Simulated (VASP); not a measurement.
Write the native input for VASP 6.6.1 that does the following.

* Task: single point
* Functional: r2SCAN
* Potentials or basis: VASP PAW PBE potentials, release 64 (Ir)
* Cutoff: 550 eV
* k mesh: 14 × 14 × 14
* Occupations: fermi-dirac, width 0.1 eV
* Spin: no spin polarisation
* Dipole correction: no
* Further INCAR settings: ALGO = Normal; EDIFF = 1e-06; NBANDS = 10

Crystal: Ir.

```
Ir
1.0
     2.65161    0.00000    0.00000
     0.00000    2.65161    0.00000
     0.00000    0.00000    2.65161
Ir
1
Direct
  0.00000 0.00000 0.00000
```

This isn't the form of Ir at room conditions, which is fcc.

One way to write it, as run:

POSCAR

```
Ir
1.0
    2.6516073188      0.0000000000      0.0000000000
    0.0000000000      2.6516073188      0.0000000000
    0.0000000000      0.0000000000      2.6516073188
Ir
1
Direct
    0.0000000000      0.0000000000      0.0000000000
```

INCAR.step1

```
PREC = Accurate
ENCUT = 550
ISMEAR = -1
SIGMA = 0.1
LREAL = F
LASPH = T
NELM = 120
NBANDS = 10
GGA = PE
ALGO = Normal
EDIFF = 1E-5
LWAVE = T
LCHARG = F
GGA_COMPAT = F
```

INCAR.step2

```
PREC = Accurate
ENCUT = 550
EDIFF = 1E-6
ISMEAR = -1
SIGMA = 0.1
LREAL = F
LASPH = T
NELM = 120
ALGO = Normal
ISIF = 2
LWAVE = F
LCHARG = F
METAGGA = R2SCAN
LMIXTAU = T
NBANDS = 10
ISTART = 1
GGA_COMPAT = F
```

KPOINTS

```
regular mesh
0
Gamma
  14 14 14
```

Potentials or basis: VASP PAW PBE potentials, release 64 (Ir).

Command:

```bash
$ cat potpaw_PBE.64/Ir/POTCAR > POTCAR
$ cp INCAR.step1 INCAR
$ mpirun -np 1 vasp_std > vasp.out
$ cp INCAR.step2 INCAR
$ mpirun -np 1 vasp_std > vasp.out
```

It gave:

The pressure is -22.0 GPa and the band gap on the k mesh is zero (an odd number of electrons rules out a gap without spin polarisation).

Caveat: the cell stands under tension; the PAW data sets were made with another functional, which shifts forces and pressure a little; spin-orbit coupling is left out, which moves the levels of the heavy elements.

It took 100 s on 1 thread of Intel Xeon 8481C, on a shared host, peak memory 0.15 GiB.
